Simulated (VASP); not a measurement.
Runs of VASP 6.6.1 on CdS. The structure is that of space group Pm-3m (No. 221), or close to it. The cells are those of the table. 

```csv
level,cell,k mesh,cutoff (eV),smearing,gap on the mesh (eV),pressure (GPa)
r2SCAN+D3(BJ),"a = 3.370 Å, 2 atoms",12 × 12 × 12,550,fermi-dirac 0.15 eV,none,-0.1
PBEsol+D3(BJ),"a = 3.313 Å, 2 atoms",12 × 12 × 12,500,tetrahedron,none,-0.3
r2SCAN+D3(BJ),"a = 3.370 Å, 2 atoms",6 × 6 × 6,550,gaussian 0.05 eV,none,(a)
r2SCAN+D3(BJ),"a = 3.383 Å, 2 atoms",6 × 6 × 6,550,gaussian 0.05 eV,none,-0.9
```

Alike in all rows: task single point; potentials or basis VASP PAW PBE potentials, release 64 (Cd, S); no spin polarisation.

Task: Estimate the missing entries.

Result: (a) 0.0.

Caveats: the PAW data sets were made with another functional, which shifts forces and pressure a little; semilocal functionals underestimate gaps, and a narrow one can read as zero (at least some runs); tetrahedron occupations give inexact forces and stress in metals (at least some runs).

A k mesh can miss the band edges, and the runs leave out spin-orbit coupling on Cd.

A gap of «none» marks levels without a gap at the run's occupations.

Wall time of the runs with 2 atoms in the input: PBEsol+D3(BJ) single point, 30 s; r2SCAN+D3(BJ) single point (3 runs), 68 s to 5.4 min each. They ran on one MPI rank of Intel Xeon Platinum 8175M (Skylake/Cascade Lake). Launch command: `mpirun -np 1 vasp_std > vasp.out`. The times give a sense of scale, and aren't a controlled comparison. The hosts were shared with other jobs.
